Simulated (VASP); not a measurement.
# InSb (F-43m) in VASP: further runs

The runs below take InSb through relaxation of cell and atoms, with PBEsol.

Program: VASP 6.6.1. These are calculated values, not measurements. Logs are shortened: lines on timing, memory, paths and dates and some standing lists are left out, and cuts for length are marked.

**1. The cell of the first run**

It takes space group F-43m (No. 216, cubic). Conventional cell: a = 6.478 Å, b = 6.478 Å, c = 6.478 Å, α = 90.00°, β = 90.00°, γ = 90.00°. In (site symmetry -43m) has 4 Sb at 2.81 Å within 3.7 Å. Sb (site symmetry -43m) has 4 In at 2.81 Å within 3.7 Å.

**2. Relaxation of cell and atoms, PBEsol**

The input, INCAR:

```
SYSTEM = InSb
PREC = Accurate
ENCUT = 600
EDIFF = 1E-6
ISMEAR = 0
SIGMA = 0.1
LREAL = .False.
LASPH = .True.
NELM = 100
ALGO = Normal
ISIF = 3
LWAVE = .False.
LCHARG = .False.
GGA = PS
IBRION = 2
NSW = 100
EDIFFG = -0.005
```

The input, KPOINTS:

```
regular mesh
0
Gamma
  12 12 12
  0 0 0
```

The input, POSCAR:

```
InSb
1.0
    0.0000000000      3.2391000000      3.2391000000
    3.2391000000      0.0000000000      3.2391000000
    3.2391000000      3.2391000000      0.0000000000
In Sb
1 1
Direct
    0.0000000000      0.0000000000      0.0000000000
    0.7500000000      0.7500000000      0.7500000000
```

Potentials or basis: VASP PAW PBE potentials, release 64 (In_d, Sb).

On the command line:

```
> cat potpaw_PBE.64/In_d/POTCAR potpaw_PBE.64/Sb/POTCAR > POTCAR
> mpirun -np 1 vasp_std > vasp.out
```

OUTCAR:

```text
SYSTEM = InSb
   PREC = Accurate
   ENCUT = 600
   EDIFF = 1E-6
   ISMEAR = 0
   LREAL = .False.
   LASPH = .True.
   NELM = 100
   ISIF = 3
   GGA = PS
   IBRION = 2
   NSW = 100
   EDIFFG = -0.005

 ion  position               nearest neighbor table
   1  0.000  0.000  0.000-   2 2.81   2 2.81   2 2.81   2 2.81
   2  0.750  0.750  0.750-   1 2.81   1 2.81   1 2.81   1 2.81

  LATTYP: Found a face centered cubic cell.
 ALAT       =     6.4782000000

  Lattice vectors:

 A1 = (   0.0000000000,   3.2391000000,   3.2391000000)
 A2 = (   3.2391000000,   0.0000000000,   3.2391000000)
 A3 = (   3.2391000000,   3.2391000000,   0.0000000000)

Analysis of symmetry for initial positions (statically):
=====================================================================
 Subroutine PRICEL returns:
 Original cell was already a primitive cell.

 Routine SETGRP: Setting up the symmetry group for a
 face centered cubic supercell.

 Subroutine GETGRP returns: Found 24 space group operations
 (whereof 24 operations were pure point group operations)
 out of a pool of 48 trial point group operations.

The static configuration has the point symmetry T_d .

Analysis of symmetry for dynamics (positions and initial velocities):
=====================================================================
 Subroutine PRICEL returns:
 Original cell was already a primitive cell.

 Routine SETGRP: Setting up the symmetry group for a
 face centered cubic supercell.

 Subroutine GETGRP returns: Found 24 space group operations
 (whereof 24 operations were pure point group operations)
 out of a pool of 48 trial point group operations.

The dynamic configuration has the point symmetry T_d .

 Subroutine INISYM returns: Found 24 space group operations
 (whereof 24 operations are pure point group operations),
 and found     1 'primitive' translations

----------------------------------------------------------------------------------------

                                     Primitive cell

  volume of cell :      67.9678

  direct lattice vectors                    reciprocal lattice vectors
     0.000000000  3.239100000  3.239100000    -0.154363867  0.154363867  0.154363867
     3.239100000  0.000000000  3.239100000     0.154363867 -0.154363867  0.154363867
     3.239100000  3.239100000  0.000000000     0.154363867  0.154363867 -0.154363867

  length of vectors
     4.580779150  4.580779150  4.580779150     0.267366060  0.267366060  0.267366060

  position of ions in fractional coordinates (direct lattice)
     0.000000000  0.000000000  0.000000000
     0.750000000  0.750000000  0.750000000

  ion indices of the primitive-cell ions
   primitive index   ion index
                 1           1
                 2           2

----------------------------------------------------------------------------------------

 KPOINTS: regular mesh

Automatic generation of k-mesh.
 Grid dimensions read from file:
 generate k-points for:   12   12   12

 Generating k-lattice:

  Cartesian coordinates                     Fractional coordinates (reciprocal lattice)
    -0.012863656  0.012863656  0.012863656     0.083333333  0.000000000  0.000000000
     0.012863656 -0.012863656  0.012863656     0.000000000  0.083333333  0.000000000
     0.012863656  0.012863656 -0.012863656     0.000000000  0.000000000  0.083333333

  Length of vectors
     0.022280505  0.022280505  0.022280505

  Shift w.r.t. Gamma in fractional coordinates (k-lattice)
     0.000000000  0.000000000  0.000000000

 Subroutine IBZKPT returns following result:
 ===========================================

 Found     72 irreducible k-points:

 Following reciprocal coordinates:
            Coordinates               Weight
  0.000000  0.000000  0.000000      1.000000
  0.083333  0.000000  0.000000      8.000000
  0.166667  0.000000  0.000000      8.000000
  0.250000  0.000000  0.000000      8.000000
  0.333333  0.000000  0.000000      8.000000
  0.416667  0.000000  0.000000      8.000000
[... 16 lines left out ...]
  0.500000  0.166667  0.000000     24.000000
 -0.416667  0.166667  0.000000     24.000000
 [... further k-points ...]
   k-points           NKPTS =     72   k-points in BZ     NKDIM =     72   number of bands    NBANDS=     13
   number of dos      NEDOS =    301   number of ions     NIONS =      2
   total plane-waves  NPLWV =  64000
   dimension x,y,z NGX =    40 NGY =   40 NGZ =   40
   dimension x,y,z NGXF=    80 NGYF=   80 NGZF=   80
   ions per type =               1   1
   NGX,Y,Z   is equivalent  to a cutoff of  14.52, 14.52, 14.52 a.u.
   NGXF,Y,Z  is equivalent  to a cutoff of  29.03, 29.03, 29.03 a.u.
 SYSTEM =  InSb
   PREC   = accura    normal or accurate (medium, high low for compatibility)
   ISTART =      0    job   : 0-new  1-cont  2-samecut
   ICHARG =      2    charge: 1-file 2-atom 10-const
   ISPIN  =      1    spin polarized calculation?
   LNONCOLLINEAR =      F non collinear calculations
   LSORBIT =      F    spin-orbit coupling
   LASPH  =      T    aspherical Exc in radial PAW
   ENCUT  =  600.0 eV  44.10 Ry    6.64 a.u.   9.15  9.15  9.15*2*pi/ulx,y,z
   NELM   =    100;   NELMIN=  2; NELMDL= -5     # of ELM steps
   EDIFF  = 0.1E-05   stopping-criterion for ELM
   LREAL  =      F    real-space projection
   EDIFFG = -.5E-02   stopping-criterion for IOM
   NSW    =    100    number of steps for IOM
   IBRION =      2    ionic relax: 0-MD 1-quasi-New 2-CG
   NFREE  =      1    steps in history (QN), initial steepest desc. (CG)
   ISIF   =      3    stress and relaxation
   ISYM   =      2    0-nonsym 1-usesym 2-fastsym
   POTIM  = 0.5000    time-step for ionic-motion
   TEBEG  =    0.0;   TEEND  =   0.0 temperature during run
   PSTRESS=    0.0 pullay stress
   NELECT =      18.0000    total number of electrons
   NUPDOWN=      -1.0000    fix difference up-down
   EMIN   =  10.00;   EMAX   =-10.00  energy-range for DOS
   EFERMI =   0.00;   METHOD = LEGACY
   ISMEAR =     0;   SIGMA  =   0.10  broadening in eV -4-tet -1-fermi 0-gaus
   EFERMI_NEDOS =   21; number of points for ismear=-14 and -15
   IALGO  =     38    algorithm
   IMIX   =      4    mixing-type and parameters
     AMIX     =   0.40;   BMIX     =  1.00
     AMIX_MAG =   1.60;   BMIX_MAG =  1.00
  volume/ion in A,a.u.               =      33.98       229.33
  Fermi-wavevector in a.u.,A,eV,Ry     =   1.051311  1.986690 15.037912  1.105255
  Thomas-Fermi vector in A             =   2.186349
   LORBIT       =      0    0 simple, 1 ext, 2 COOP (PROOUT), +10 PAW based schemes
   GGA     = PS    functional components
   LHFCALC =     F    Hartree Fock is set to
   AEXX    =    0.0000 exact exchange contribution
   IVDW    =     0    specifies the selected vdW correction
   LEPSILON=     F    determine dielectric tensor
   LRPA    =     F    only Hartree local field effects (RPA)
 conjugate gradient relaxation of ions
 non-spin polarized calculation
 Gauss-broadening in eV      SIGMA  =   0.10
  energy-cutoff  :      600.00
  volume of cell :       67.97
 maximum number of plane-waves:      2285
 NGX is ok and might be reduce to    40

--------------------------------------- Ionic step        1  -------------------------------------------

 number of electron      18.0000001 magnetization

 Free energy of the ion-electron system (eV)
  ---------------------------------------------------
  ext. energy  EPLUGINS =         0.00000000
  ---------------------------------------------------
  free energy    TOTEN  =        -7.69734414 eV

  energy without entropy =       -7.69719946  energy(sigma->0) =       -7.69727180

------------------------ aborting loop because EDIFF is reached ----------------------------------------

  FORCE on cell =-STRESS in cart. coord.  units (eV):
  Direction    XX          YY          ZZ          XY          YZ          ZX
  --------------------------------------------------------------------------------------
  -------------------------------------------------------------------------------------
  Total        0.3715684      0.3715684      0.3715684      0.0000000      0.0000000      0.0000000
  in kB        8.7588349      8.7588349      8.7588349      0.0000000      0.0000000      0.0000000
  external PRESSURE =       8.7588349 kB  Pullay stress =       0.0000000 kB
[... 21 lines left out ...]
  energy  without entropy=       -7.6971994625  energy(sigma->0) =       -7.69727180

--------------------------------------- Ionic step        2  -------------------------------------------

 number of electron      17.9999998 magnetization

 E-fermi :   4.7438     XC(G=0):  -8.7571

 val. band max:        4.6869055027   @ k =   0.0000   0.0000   0.0000
 cond. band min:       5.1137070344   @ k =   0.5000   0.0000   0.0000
 fundamental gap:      0.4268015317
 Fermi energy:         4.7438207096

 k-point     1 :       0.0000    0.0000    0.0000
  band No.  band energies     occupation
      1      -9.7980      2.00000
      2      -9.7980      2.00000
      3      -9.7980      2.00000
      4      -9.7187      2.00000
      5      -9.7187      2.00000
      6      -5.8970      2.00000
      7       4.2770      2.00000
      8       4.6869      1.57912
      9       4.6869      1.57912
     10       4.6869      1.57912
     11       7.6214      0.00000
     12       7.6214      0.00000
     13       7.6214      0.00000
[... 401 lines left out ...]
  energy  without entropy=       -7.7003180225  energy(sigma->0) =       -7.70039215

--------------------------------------- Ionic step        3  -------------------------------------------

 number of electron      17.9999999 magnetization

 Free energy of the ion-electron system (eV)
  ---------------------------------------------------
  ext. energy  EPLUGINS =         0.00000000
  ---------------------------------------------------
  free energy    TOTEN  =        -7.70094996 eV

  energy without entropy =       -7.70080265  energy(sigma->0) =       -7.70087631

 E-fermi :   4.8178     XC(G=0):  -8.7875

 val. band max:        4.7615189145   @ k =   0.0000   0.0000   0.0000
 cond. band min:       5.2005001640   @ k =   0.5000   0.0000   0.0000
 fundamental gap:      0.4389812495
 Fermi energy:         4.8177724114

 k-point     1 :       0.0000    0.0000    0.0000
  band No.  band energies     occupation
      1      -9.7380      2.00000
      2      -9.7380      2.00000
      3      -9.7380      2.00000
      4      -9.6567      2.00000
      5      -9.6567      2.00000
      6      -5.8671      2.00000
      7       4.3923      2.00000
      8       4.7615      1.57370
      9       4.7615      1.57370
     10       4.7615      1.57370
     11       7.6952      0.00000
     12       7.6952      0.00000
     13       7.6952      0.00000
[... 397 lines left out ...]
  FREE ENERGIE OF THE ION-ELECTRON SYSTEM (eV)
  ---------------------------------------------------
  free  energy   TOTEN  =        -7.7009499645 eV

  energy  without entropy=       -7.7008026533  energy(sigma->0) =       -7.70087631

 reached required accuracy - stopping structural energy minimisation
```

Run time: 3.2 min. Hardware: 1 thread of AMD EPYC 7R13 (Zen 3), shared host; peak memory 0.26 GiB.

Results:

- Free energy: -7.7009 eV
- Relaxed volume: 34.65 Å³/atom
- Relaxed cell: a = 4.611 Å, b = 4.611 Å, c = 4.611 Å, α = 60.00°, β = 60.00°, γ = 60.00°
- Space group after relaxing (to 0.1 Å): F-43m (No. 216)
- Energy gained by relaxing: 1.8 meV/atom
- Ionic steps: 3
- Pressure after relaxing: 0.0 GPa
- Band gap on the k mesh: zero (filled and empty bands touch)

Step by step:
```csv
step,energy change (eV),largest force (eV/Å),pressure (GPa),volume (Å³)
1,0.0000,0.0000,0.88,67.97
2,-0.0031,0.0000,-0.31,69.81
3,-0.0036,0.0000,-0.01,69.31
```

Final structure:
```yaml
crystal:
  lattice:
    - [0.00000, 3.26025, 3.26025]
    - [3.26025, 0.00000, 3.26025]
    - [3.26025, 3.26025, 0.00000]
  atoms:
    - { symbol: In, position: [0.00000, 0.00000, 0.00000] }
    - { symbol: Sb, position: [0.75000, 0.75000, 0.75000] }
```

Caveat: semilocal functionals underestimate gaps, and a narrow one can read as zero; the PAW data sets were made with another functional, which shifts forces and pressure a little; spin-orbit coupling is left out, which moves the levels of the heavy elements. Zero-point motion and thermal expansion aren't in these numbers.

**3. Relaxation of cell and atoms, PBEsol**

This run uses another cell than the first one, of 34.64 Å³/atom.

The input, INCAR:

```
PREC = Accurate ; ENCUT = 600
EDIFF = 1E-6 ; ISMEAR = -1
SIGMA = 0.15 ; LREAL = False
LASPH = True ; NELM = 80
ALGO = Normal ; ISIF = 3
LWAVE = False ; LCHARG = False
GGA = PS ; IBRION = 2
NSW = 80 ; EDIFFG = -0.001
```

The input, KPOINTS:

```
Automatic mesh
0
Gamma
  12 12 12
```

The input, POSCAR:

```
InSb
1.0
    0.0000000000      3.2599290600      3.2599290600
    3.2599290600      0.0000000000      3.2599290600
    3.2599290600      3.2599290600      0.0000000000
In Sb
1 1
Direct
    0.0000000000      0.0000000000      0.0000000000
    0.7500000000      0.7500000000      0.7500000000
```

Potentials or basis: VASP PAW PBE potentials, release 64 (In_d, Sb).

On the command line:

```
> cat potpaw_PBE.64/In_d/POTCAR potpaw_PBE.64/Sb/POTCAR > POTCAR
> mpirun -np 1 vasp_std > vasp.out
```

Wall time 2 min (1 thread of AMD EPYC 7R13 (Zen 3), shared host); peak memory 0.26 GiB.

Results (log left out):

| Property | Result |
| --- | --- |
| Free energy | -7.7031 eV |
| Relaxed volume | 34.69 Å³/atom |
| Relaxed cell | a = 4.612 Å, b = 4.612 Å, c = 4.612 Å, α = 60.00°, β = 60.00°, γ = 60.00° |
| Space group after relaxing (to 0.1 Å) | F-43m (No. 216) |
| Energy gained by relaxing | 0.0 meV/atom |
| Ionic steps | 2 |
| Pressure after relaxing | 0.0 GPa |
| Band gap on the k mesh | zero (filled and empty bands touch) |

Final structure:
```
In Sb
1.0
     0.00000    3.26136    3.26136
     3.26136    0.00000    3.26136
     3.26136    3.26136    0.00000
In Sb
1 1
Direct
  0.00000 0.00000 0.00000
  0.75000 0.75000 0.75000
```

Levels at points of the mesh, in eV from the Fermi level:
```tsv
k point	band 7	band 8	band 9	band 10	band 11	band 12
(0.00, 0.00, 0.00)	-0.61	-0.24	-0.24	-0.24	2.70	2.70
(0.50, 0.00, 0.00)	-5.80	-1.22	-1.22	0.20	3.54	3.54
(0.50, 0.50, 0.00)	-6.10	-2.45	-2.45	1.04	1.05	7.77
```

Caveat: semilocal functionals underestimate gaps, and a narrow one can read as zero; the PAW data sets were made with another functional, which shifts forces and pressure a little; spin-orbit coupling is left out, which moves the levels of the heavy elements.

**4. Relaxation of cell and atoms, PBEsol, target pressure 25 GPa, at which the enthalpy is minimised**

This run uses another cell than the first one, of 34.64 Å³/atom.

The input, INCAR:

```
PREC     = Accurate       # precision mode
ENCUT    = 600            # plane-wave cutoff, eV
EDIFF    = 1E-6           # SCF threshold, eV
ISMEAR   = -1             # smearing method
SIGMA    = 0.15           # smearing width, eV
LREAL    = False          # projectors in reciprocal space
LASPH    = True           # aspherical terms in the spheres
NELM     = 100            # most SCF steps
ALGO     = Normal         # electronic algorithm
ISIF     = 3              # what is computed and relaxed
LWAVE    = False          # write WAVECAR
LCHARG   = False          # write CHGCAR
GGA      = PS             # functional
IBRION   = 2              # ionic algorithm
NSW      = 80             # ionic steps
EDIFFG   = -0.001         # ionic threshold
PSTRESS  = 250.0
```

KPOINTS is that of step 3.

POSCAR is that of step 3.

On the command line:

```
> cat potpaw_PBE.64/In_d/POTCAR potpaw_PBE.64/Sb/POTCAR > POTCAR
> mpirun -np 1 vasp_std > vasp.out
```

It took 14 min on 1 thread of AMD EPYC 7R13 (Zen 3), shared host; peak memory 0.28 GiB.

The run converged. Its results:

```yaml
Free_energy: -6.6655 eV
Relaxed_volume: 25.89 Å³/atom
Relaxed_cell: a = 4.184 Å, b = 4.184 Å, c = 4.184 Å, α = 60.00°, β = 60.00°, γ = 60.00°
Space_group_after_relaxing_to_0.1_Å: F-43m (No. 216)
Energy_change_on_relaxing_the_run_minimises_the_enthalpy: +518.8 meV/atom
Ionic_steps: 20
Pressure_after_relaxing: 25.0 GPa
Band_gap_on_the_k_mesh: 0.60 eV (least direct gap 1.36 eV)
```

Step by step:
```
step  energy change (eV)  largest force (eV/Å)  pressure (GPa)  volume (Å³)
   1              0.0000                0.0000            0.04        69.29
   2             17.5534                0.0000          313.06        28.04
   3              0.6376                0.0000           17.60        54.82
   4              0.8258                0.0000           21.16        53.26
   5              1.0451                0.0000           25.13        51.73
   6              0.9961                0.0000           24.27        52.05
   7              0.9987                0.0000           24.30        52.04
   8              1.0066                0.0000           24.45        51.98
   9              1.0067                0.0000           24.44        51.98
  10              1.0071                0.0000           24.43        51.98
  11              1.0078                0.0000           24.47        51.98
  12              1.0093                0.0000           24.50        51.97
  13              1.0123                0.0000           24.54        51.95
  14              1.0183                0.0000           24.65        51.91
  15              1.0304                0.0000           24.88        51.83
  16              1.0549                0.0000           25.31        51.67
  17              1.0371                0.0000           24.98        51.79
  18              1.0386                0.0000           25.02        51.78
  19              1.0379                0.0000           25.02        51.78
  20              1.0376                0.0000           25.00        51.78
```

Final structure:
```cif
data_structure
_symmetry_space_group_name_H-M 'P 1'
_symmetry_Int_Tables_number 1
_cell_length_a 4.1838
_cell_length_b 4.1838
_cell_length_c 4.1838
_cell_angle_alpha 60.000
_cell_angle_beta 60.000
_cell_angle_gamma 60.000
_cell_volume 51.78
loop_
_atom_site_label
_atom_site_type_symbol
_atom_site_fract_x
_atom_site_fract_y
_atom_site_fract_z
_atom_site_occupancy
In1 In 0.00000 0.00000 0.00000 1
Sb1 Sb 0.75000 0.75000 0.75000 1
```

Levels at points of the mesh, in eV from the valence-band top:
| k point | band 5 | band 6 | band 7 | band 8 | band 9 | band 10 | band 11 | band 12 | band 13 |
| --- | --- | --- | --- | --- | --- | --- | --- | --- | --- |
| (0.00, 0.00, 0.00) | -15.29 | -12.89 | 0.00 | 0.00 | 0.00 | 1.36 | 2.78 | 2.78 | 2.78 |
| (0.50, 0.00, 0.00) | -15.29 | -10.67 | -7.30 | -1.54 | -1.54 | 0.99 | 3.69 | 3.69 | 5.52 |
| (0.50, 0.50, 0.00) | -15.27 | -9.68 | -7.39 | -3.40 | -3.40 | 0.64 | 0.90 | 9.76 | 9.76 |

Caveat: the cell is relaxed towards a set pressure, so the run minimises the enthalpy, not the energy; the volume moved by over 15 % at a fixed basis, so the end points are rough; semilocal functionals underestimate gaps, and a narrow one can read as zero; the PAW data sets were made with another functional, which shifts forces and pressure a little; spin-orbit coupling is left out, which moves the levels of the heavy elements.

**5. Summary**

| cell | smearing | gap on the mesh (eV) | pressure (GPa) | relaxed volume (Å³/atom) |
| --- | --- | --- | --- | --- |
| relaxed from a = 4.581 Å, angles 60.0°, 2 atoms | gaussian 0.1 eV | none | 0.0 | 34.65 |
| relaxed from a = 4.610 Å, angles 60.0°, 2 atoms | fermi-dirac 0.15 eV | none | 0.0 | 34.69 |
| relaxed to 25 GPa from a = 4.610 Å, angles 60.0°, 2 atoms | fermi-dirac 0.15 eV | 0.60 | 25.0 | - |

Alike in all rows: task relaxation of cell and atoms; level PBEsol; potentials or basis VASP PAW PBE potentials, release 64 (In_d, Sb); no spin polarisation; k mesh 12 × 12 × 12; cutoff (eV) 600.

Caveats: semilocal functionals underestimate gaps, and a narrow one can read as zero; the PAW data sets were made with another functional, which shifts forces and pressure a little; spin-orbit coupling is left out, which moves the levels of the heavy elements; the cell is relaxed towards a set pressure, so the run minimises the enthalpy, not the energy (at least some runs); the volume moved by over 15 % at a fixed basis, so the end points are rough (at least some runs).

Total energies depend on the potentials used, so only differences within one code and one set of settings carry meaning.

The gap in the log of VASP goes by the Fermi energy; the results here count the filled bands.